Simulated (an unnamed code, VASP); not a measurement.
## Na2S: VASP beside the unnamed code

Contents of INCAR:

```
ALGO = Normal ; EDIFF = 1E-6
ENCUT = 500 ; GGA = PE
GGA_COMPAT = False ; ISIF = 2
ISMEAR = 0 ; LASPH = True
LCHARG = False ; LREAL = False
LWAVE = False ; NBANDS = 17
NELM = 120 ; PREC = Accurate
SIGMA = 0.05
```

File KPOINTS:

```
k-points
0
Gamma
  6 6 6
```

File POSCAR:

```
Na2S
1.0
    0.0000000000      3.3935200000      3.2630000000
    3.3935200000      0.0000000000      3.2630000000
    3.3935200000      3.3935200000      0.0000000000
Na S
2 1
Direct
    0.2500000000      0.2500000000      0.2500000000
    0.7500000000      0.7500000000      0.7500000000
    0.0000000000      0.0000000000      0.0000000000
```

Input for the unnamed code:

```yaml
crystal:
  lattice:
    - [0.0, 3.39352, 3.263]
    - [3.39352, 0.0, 3.263]
    - [3.39352, 3.39352, 0.0]
  atoms:
    - { symbol: Na, position: [0.25, 0.25, 0.25] }
    - { symbol: Na, position: [0.75, 0.75, 0.75] }
    - { symbol: S, position: [0.0, 0.0, 0.0] }
basis:
  ecutwfc: 420
kpoints:
  mp_grid: { grid: [6, 6, 6] }
hamiltonian:
  xc: pbe
scf:
  occupations: { method: gaussian, width: 0.05 }
output:
  forces: true
  stress: true
  eigenvalues: true
```

Change from the starting cell: strain +0.040 along x and y, +0.000 along z, atoms carried along.

Alike in both runs: task single point; functional PBE; k mesh 6 × 6 × 6; occupations gaussian, width 0.05 eV; no spin polarisation.

|  | VASP | unnamed code |
| --- | --- | --- |
| version | VASP 6.6.1 | unnamed code |
| potentials or method | VASP PAW PBE potentials, release 64 (Na_pv, S) | scalar-relativistic, plane waves, PAW |
| plane-wave cutoff (eV) | 500 | 420 |
| valence electrons in the cell | 20 | 24 |

```csv
,VASP,unnamed code,unnamed code less VASP
gap on the k mesh at the Fermi level (eV),2.21,2.21,+0.001
least direct gap on the mesh (eV),2.21,2.21,+0.001
pressure (GPa),-1.5,-1.5,+0.01
"traceless stress, the component that is largest in VASP (GPa)",0.96,0.96,-0.001
```

The functional is the same, so the differences come from potentials, cutoffs and numerics. VASP's potentials hold 20 valence electrons a cell and the unnamed code's 24, so a difference there can come from the potentials and not from the codes.

Run times:

|  | VASP | unnamed code |
| --- | --- | --- |
| wall time | not given | 1.8 s |
| run on | 1 core | 1 thread |
| processor | Intel Xeon 8259CL | Arm Neoverse V2 |
| launch command | `mpirun -np 1 vasp_std > vasp.out` | `dft run input.yaml --threads 1 --pin off --max-ram 2560MiB --backend cpu --events-out ev --progress --plain --runs-dir out` |

Each time is that of a single run on a host shared with other jobs, which can slow it. A time includes anything else that the run computed. The unnamed code was a development build.
